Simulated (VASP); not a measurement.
# GaP (F-43m) in VASP: notebook

The runs below take GaP through single point, relaxation of the atoms, with PBEsol.

Program: VASP 6.6.1. These are calculated values, not measurements. Logs are shortened: lines on timing, memory, paths and dates and some standing lists are left out, and cuts for length are marked.

### 1 The cell of the first run

Symmetry: F-43m, No. 216, cubic system. The conventional cell has a = 5.384 Å, b = 5.384 Å, c = 5.384 Å, α = 90.00°, β = 90.00°, γ = 90.00°. Ga (site symmetry -43m) has 4 P at 2.33 Å within 3.1 Å. P (site symmetry -43m) has 4 Ga at 2.33 Å within 3.1 Å.

### 2 Single point, PBEsol (strained cell)

INCAR reads:

```
ALGO     = Normal         # electronic algorithm
EDIFF    = 1E-6           # SCF threshold, eV
ENCUT    = 500            # plane-wave cutoff, eV
GGA      = PS             # functional
GGA_COMPAT= F            
ISIF     = 2              # what is computed and relaxed
ISMEAR   = 0              # smearing method
LASPH    = T              # aspherical terms in the spheres
LCHARG   = F              # write CHGCAR
LREAL    = F              # projectors in reciprocal space
LWAVE    = F              # write WAVECAR
NBANDS   = 16             # bands
NELM     = 120            # most SCF steps
PREC     = Accurate       # precision mode
SIGMA    = 0.02           # smearing width, eV
```

KPOINTS reads:

```
k-points
0
Gamma
  8 8 8
```

POSCAR reads:

```
GaP
1.0
    0.0000000000      2.6920325960      2.6920325960
    2.6920325960      0.0000000000      2.6920325960
    2.6920325960      2.6920325960      0.0000000000
Ga P
1 1
Direct
    0.0000000000      0.0000000000      0.0000000000
    0.2500000000      0.2500000000      0.2500000000
```

Potentials or basis: VASP PAW PBE potentials, release 64 (Ga_d, P).

On the command line:

```sh
$ cat potpaw_PBE.64/Ga_d/POTCAR potpaw_PBE.64/P/POTCAR > POTCAR
$ mpirun -np 1 vasp_std > vasp.out
```

OUTCAR:

```text
EDIFF = 1E-6
   ENCUT = 500
   GGA = PS
   ISIF = 2
   ISMEAR = 0
   LASPH = T
   LREAL = F
   NELM = 120
   PREC = Accurate

 ion  position               nearest neighbor table
   1  0.000  0.000  0.000-   2 2.33   2 2.33   2 2.33   2 2.33
   2  0.250  0.250  0.250-   1 2.33   1 2.33   1 2.33   1 2.33

  LATTYP: Found a face centered cubic cell.
 ALAT       =     5.3840651920

  Lattice vectors:

 A1 = (   0.0000000000,   2.6920325960,   2.6920325960)
 A2 = (   2.6920325960,   0.0000000000,   2.6920325960)
 A3 = (   2.6920325960,   2.6920325960,   0.0000000000)

Analysis of symmetry for initial positions (statically):
=====================================================================
 Subroutine PRICEL returns:
 Original cell was already a primitive cell.

 Routine SETGRP: Setting up the symmetry group for a
 face centered cubic supercell.

 Subroutine GETGRP returns: Found 24 space group operations
 (whereof 24 operations were pure point group operations)
 out of a pool of 48 trial point group operations.

The static configuration has the point symmetry T_d .

Analysis of symmetry for dynamics (positions and initial velocities):
=====================================================================
 Subroutine PRICEL returns:
 Original cell was already a primitive cell.

 Routine SETGRP: Setting up the symmetry group for a
 face centered cubic supercell.

 Subroutine GETGRP returns: Found 24 space group operations
 (whereof 24 operations were pure point group operations)
 out of a pool of 48 trial point group operations.

The dynamic configuration has the point symmetry T_d .

 Subroutine INISYM returns: Found 24 space group operations
 (whereof 24 operations are pure point group operations),
 and found     1 'primitive' translations

----------------------------------------------------------------------------------------

                                     Primitive cell

  volume of cell :      39.0185

  direct lattice vectors                    reciprocal lattice vectors
     0.000000000  2.692032596  2.692032596    -0.185733264  0.185733264  0.185733264
     2.692032596  0.000000000  2.692032596     0.185733264 -0.185733264  0.185733264
     2.692032596  2.692032596  0.000000000     0.185733264  0.185733264 -0.185733264

  length of vectors
     3.807109008  3.807109008  3.807109008     0.321699449  0.321699449  0.321699449

  position of ions in fractional coordinates (direct lattice)
     0.000000000  0.000000000  0.000000000
     0.250000000  0.250000000  0.250000000

  ion indices of the primitive-cell ions
   primitive index   ion index
                 1           1
                 2           2

----------------------------------------------------------------------------------------

 KPOINTS: k-points

Automatic generation of k-mesh.
 Grid dimensions read from file:
 generate k-points for:    8    8    8

 Generating k-lattice:

  Cartesian coordinates                     Fractional coordinates (reciprocal lattice)
    -0.023216658  0.023216658  0.023216658     0.125000000  0.000000000  0.000000000
     0.023216658 -0.023216658  0.023216658     0.000000000  0.125000000  0.000000000
     0.023216658  0.023216658 -0.023216658     0.000000000  0.000000000  0.125000000

  Length of vectors
     0.040212431  0.040212431  0.040212431

  Shift w.r.t. Gamma in fractional coordinates (k-lattice)
     0.000000000  0.000000000  0.000000000

 Subroutine IBZKPT returns following result:
 ===========================================

 Found     29 irreducible k-points:

 Following reciprocal coordinates:
            Coordinates               Weight
  0.000000  0.000000  0.000000      1.000000
  0.125000  0.000000  0.000000      8.000000
  0.250000  0.000000  0.000000      8.000000
  0.375000  0.000000  0.000000      8.000000
  0.500000  0.000000  0.000000      4.000000
  0.125000  0.125000  0.000000      6.000000
[... 16 lines left out ...]
  0.500000  0.250000  0.125000     48.000000
 -0.375000  0.250000  0.125000     24.000000
 [... further k-points ...]
   k-points           NKPTS =     29   k-points in BZ     NKDIM =     29   number of bands    NBANDS=     16
   number of dos      NEDOS =    301   number of ions     NIONS =      2
   total plane-waves  NPLWV =  21952
   dimension x,y,z NGX =    28 NGY =   28 NGZ =   28
   dimension x,y,z NGXF=    56 NGYF=   56 NGZF=   56
   ions per type =               1   1
   NGX,Y,Z   is equivalent  to a cutoff of  12.23, 12.23, 12.23 a.u.
   NGXF,Y,Z  is equivalent  to a cutoff of  24.45, 24.45, 24.45 a.u.
 SYSTEM =  unknown system
   PREC   = accura    normal or accurate (medium, high low for compatibility)
   ISTART =      0    job   : 0-new  1-cont  2-samecut
   ICHARG =      2    charge: 1-file 2-atom 10-const
   ISPIN  =      1    spin polarized calculation?
   LNONCOLLINEAR =      F non collinear calculations
   LSORBIT =      F    spin-orbit coupling
   LASPH  =      T    aspherical Exc in radial PAW
   ENCUT  =  500.0 eV  36.75 Ry    6.06 a.u.   6.94  6.94  6.94*2*pi/ulx,y,z
   NELM   =    120;   NELMIN=  2; NELMDL= -5     # of ELM steps
   EDIFF  = 0.1E-05   stopping-criterion for ELM
   LREAL  =      F    real-space projection
   EDIFFG = 0.1E-04   stopping-criterion for IOM
   NSW    =      0    number of steps for IOM
   IBRION =     -1    ionic relax: 0-MD 1-quasi-New 2-CG
   NFREE  =      0    steps in history (QN), initial steepest desc. (CG)
   ISIF   =      2    stress and relaxation
   ISYM   =      2    0-nonsym 1-usesym 2-fastsym
   POTIM  = 0.5000    time-step for ionic-motion
   TEBEG  =    0.0;   TEEND  =   0.0 temperature during run
   PSTRESS=    0.0 pullay stress
   NELECT =      18.0000    total number of electrons
   NUPDOWN=      -1.0000    fix difference up-down
   EMIN   =  10.00;   EMAX   =-10.00  energy-range for DOS
   EFERMI =   0.00;   METHOD = LEGACY
   ISMEAR =     0;   SIGMA  =   0.02  broadening in eV -4-tet -1-fermi 0-gaus
   EFERMI_NEDOS =   21; number of points for ismear=-14 and -15
   IALGO  =     38    algorithm
   IMIX   =      4    mixing-type and parameters
     AMIX     =   0.40;   BMIX     =  1.00
     AMIX_MAG =   1.60;   BMIX_MAG =  1.00
  volume/ion in A,a.u.               =      19.51       131.66
  Fermi-wavevector in a.u.,A,eV,Ry     =   1.264956  2.390420 21.770862  1.600113
  Thomas-Fermi vector in A             =   2.398234
   LORBIT       =      0    0 simple, 1 ext, 2 COOP (PROOUT), +10 PAW based schemes
   GGA     = PS    functional components
   LHFCALC =     F    Hartree Fock is set to
   AEXX    =    0.0000 exact exchange contribution
   IVDW    =     0    specifies the selected vdW correction
   LEPSILON=     F    determine dielectric tensor
   LRPA    =     F    only Hartree local field effects (RPA)
 non-spin polarized calculation
 Gauss-broadening in eV      SIGMA  =   0.02
  energy-cutoff  :      500.00
  volume of cell :       39.02
 maximum number of plane-waves:      1002
   NGX = 13   NGY = 13   NGZ = 13

 number of electron      17.9999995 magnetization

 Free energy of the ion-electron system (eV)
  ---------------------------------------------------
  ext. energy  EPLUGINS =         0.00000000
  ---------------------------------------------------
  free energy    TOTEN  =        -9.91141260 eV

  energy without entropy =       -9.91141260  energy(sigma->0) =       -9.91141260

 E-fermi :   5.0506     XC(G=0): -10.1888

 val. band max:        4.9522313934   @ k =   0.0000   0.0000   0.0000
 cond. band min:       6.3901094913   @ k =   0.5000   0.5000   0.0000
 fundamental gap:      1.4378780979
 Fermi energy:         5.0505500470

 k-point     1 :       0.0000    0.0000    0.0000
  band No.  band energies     occupation
      1      -9.6581      2.00000
      2      -9.6581      2.00000
      3      -9.6581      2.00000
      4      -9.5456      2.00000
      5      -9.5456      2.00000
      6      -7.8566      2.00000
[... 8 lines left out ...]
     15      14.7759      0.00000
     16      14.7759      0.00000

 k-point     2 :       0.1250    0.0000    0.0000
  band No.  band energies     occupation
      1      -9.6749      2.00000
      2      -9.6527      2.00000
      3      -9.6527      2.00000
      4      -9.5456      2.00000
      5      -9.5456      2.00000
      6      -7.6424      2.00000
[... 8 lines left out ...]
     15      14.0967      0.00000
     16      14.6153      0.00000

 k-point     3 :       0.2500    0.0000    0.0000
  band No.  band energies     occupation
      1      -9.7107      2.00000
      2      -9.6414      2.00000
      3      -9.6414      2.00000
      4      -9.5442      2.00000
      5      -9.5442      2.00000
      6      -7.0353      2.00000
[... 8 lines left out ...]
     15      13.9048      0.00000
     16      14.7673      0.00000

 k-point     4 :       0.3750    0.0000    0.0000
  band No.  band energies     occupation
      1      -9.7419      2.00000
      2      -9.6327      2.00000
      3      -9.6327      2.00000
      4      -9.5399      2.00000
      5      -9.5399      2.00000
      6      -6.1797      2.00000
[... 8 lines left out ...]
     15      15.1656      0.00000
     16      15.1656      0.00000
[... 324 lines left out ...]
 k-point    22 :       0.3750    0.2500    0.1250
  band No.  band energies     occupation
      1      -9.7362      2.00000
      2      -9.6279      2.00000
      3      -9.6233      2.00000
      4      -9.5585      2.00000
      5      -9.5353      2.00000
      6      -6.5200      2.00000
[... 8 lines left out ...]
     15      16.1778      0.00000
     16      17.4595      0.00000

 k-point    23 :       0.5000    0.2500    0.1250
  band No.  band energies     occupation
      1      -9.7535      2.00000
      2      -9.6238      2.00000
      3      -9.6129      2.00000
      4      -9.5561      2.00000
      5      -9.5354      2.00000
      6      -5.7115      2.00000
[... 8 lines left out ...]
     15      16.5957      0.00000
     16      17.8587      0.00000

 k-point    24 :      -0.3750    0.2500    0.1250
  band No.  band energies     occupation
      1      -9.7598      2.00000
      2      -9.6233      2.00000
      3      -9.6093      2.00000
      4      -9.5519      2.00000
      5      -9.5373      2.00000
      6      -5.2098      2.00000
[... 8 lines left out ...]
     15      16.9789      0.00000
     16      17.6075      0.00000

 [... further k-points ...]

------------------------ aborting loop because EDIFF is reached ----------------------------------------

  FORCE on cell =-STRESS in cart. coord.  units (eV):
  Direction    XX          YY          ZZ          XY          YZ          ZX
  --------------------------------------------------------------------------------------
  -------------------------------------------------------------------------------------
  Total        0.6407834      0.6407834      0.6407834      0.0000000      0.0000000     -0.0000000
  in kB       26.3118215     26.3118215     26.3118215      0.0000000      0.0000000     -0.0000000
  external PRESSURE =      26.3118215 kB  Pullay stress =       0.0000000 kB

 VOLUME and BASIS-vectors are now :
 -----------------------------------------------------------------------------
  energy-cutoff  :      500.00
  volume of cell :       39.02
      direct lattice vectors                 reciprocal lattice vectors
     0.000000000  2.692032596  2.692032596    -0.185733264  0.185733264  0.185733264
     2.692032596  0.000000000  2.692032596     0.185733264 -0.185733264  0.185733264
     2.692032596  2.692032596  0.000000000     0.185733264  0.185733264 -0.185733264

 POSITION                                       TOTAL-FORCE (eV/Angst)
 -----------------------------------------------------------------------------------
      0.00000      0.00000      0.00000         0.000000      0.000000      0.000000
      1.34602      1.34602      1.34602        -0.000000     -0.000000     -0.000000
 -----------------------------------------------------------------------------------
    total drift:                                0.000000      0.000000      0.000000

  FREE ENERGIE OF THE ION-ELECTRON SYSTEM (eV)
  ---------------------------------------------------
  free  energy   TOTEN  =        -9.9114125981 eV

  energy  without entropy=       -9.9114125981  energy(sigma->0) =       -9.91141260
```

Wall time 14 s (1 thread of Intel Xeon Platinum 8259CL at 2.50GHz (Skylake/Cascade Lake), shared host); peak memory 0.16 GiB.

Results:

```yaml
Free_energy: -9.9114 eV
Pressure: 2.6 GPa
Band_gap_on_the_k_mesh: 1.44 eV (least direct gap 2.05 eV)
```

Caveat: the cell differs from its parent crystal (strained cell); the PAW data sets were made with another functional, which shifts forces and pressure a little. A k mesh can miss the band edges.

### 3 Single point, PBEsol

INCAR reads:

```
SYSTEM = GaP
PREC = Accurate ; ENCUT = 500
EDIFF = 1E-6 ; ISMEAR = 0
SIGMA = 0.01 ; LREAL = .False.
LASPH = .True. ; NELM = 120
ALGO = Normal ; ISIF = 2
LWAVE = .False. ; LCHARG = .False.
GGA = PS ; NBANDS = 16
GGA_COMPAT = .False.
```

KPOINTS reads:

```
Automatic mesh
0
Gamma
  8 8 8
  0 0 0
```

POSCAR is that of step 2.

Potentials or basis: VASP PAW PBE potentials, release 64 (Ga_d, P).

On the command line:

```sh
$ cat potpaw_PBE.64/Ga_d/POTCAR potpaw_PBE.64/P/POTCAR > POTCAR
$ mpirun -np 1 vasp_std > vasp.out
```

Wall time 14 s (1 thread of Intel Xeon Platinum 8259CL at 2.50GHz (Skylake/Cascade Lake), shared host); peak memory 0.16 GiB.

Results (log left out):

| Quantity | Value |
| --- | --- |
| Free energy | -9.9114 eV |
| Pressure | 2.6 GPa |
| Band gap on the k mesh | 1.44 eV (least direct gap 2.05 eV) |

Levels at points of the mesh, in eV from the valence-band top:
| k point | band 7 | band 8 | band 9 | band 10 | band 11 | band 12 |
| --- | --- | --- | --- | --- | --- | --- |
| (0.00, 0.00, 0.00) | 0.00 | 0.00 | 0.00 | 2.05 | 3.81 | 3.81 |
| (0.50, 0.00, 0.00) | -6.91 | -1.18 | -1.18 | 1.70 | 4.64 | 4.64 |
| (0.50, 0.50, 0.00) | -6.99 | -2.84 | -2.84 | 1.44 | 1.68 | 10.83 |

Caveat: the PAW data sets were made with another functional, which shifts forces and pressure a little. A k mesh can miss the band edges.

[end of part 1 of 2]
